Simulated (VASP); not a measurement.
A run of VASP 6.6.1 is set up as follows.

POSCAR

```
Cu
1.0
    4.1772267333      0.0000000000     -0.0049859679
   -2.0886133667      3.6175870454      0.0024929839
   -1.3950183111      0.0000000000      2.1376507875
Cu
3
Direct
    0.3333333333      0.6666666667      0.0000000000
    0.0000000000      0.0000000000      0.0000000000
    0.6666666667      0.3333333333      0.0000000000
```

File INCAR.step1:

```
PREC = Accurate ; ENCUT = 520
ISMEAR = 0 ; SIGMA = 0.1
LREAL = False ; LASPH = True
NELM = 80 ; NBANDS = 24
GGA = PE ; ALGO = Normal
EDIFF = 1E-4 ; LWAVE = True
LCHARG = False
```

Contents of INCAR.step2:

```
PREC = Accurate ; ENCUT = 520
EDIFF = 1E-6 ; ISMEAR = 0
SIGMA = 0.1 ; LREAL = False
LASPH = True ; NELM = 80
ALGO = Normal ; ISIF = 2
LWAVE = False ; LCHARG = True
METAGGA = R2SCAN ; LMIXTAU = True
LELF = True ; LVHAR = True
NBANDS = 24 ; ISTART = 1
```

Contents of KPOINTS:

```
regular mesh
0
Gamma
  9 9 16
```

Potentials or basis: VASP PAW PBE potentials, release 64 (Cu).

Launch:

```sh
$ cat potpaw_PBE.64/Cu/POTCAR > POTCAR
$ cp INCAR.step1 INCAR
$ mpirun -np 1 vasp_std > vasp.out
$ cp INCAR.step2 INCAR
$ mpirun -np 1 vasp_std > vasp.out
```

Task: What does it give for the pressure?

Result: 13.8 GPa.

Task: What does it give for the band gap on the k mesh?

Result: Zero (an odd number of electrons rules out a gap without spin polarisation).

Stress tensor (GPa, compression positive):
```
20.43  0.00 -0.07
 0.00 20.57  0.00
-0.07  0.00  0.48
```

Caveat: the stress differs along the axes, from 0 to 21 GPa; the PAW data sets were made with another functional, which shifts forces and pressure a little.

Cost: the r2SCAN single point behind this (3 atoms in its input) needed 18 min of wall time on one MPI rank of Intel Xeon 8259CL. The host was shared, so the time is rough.
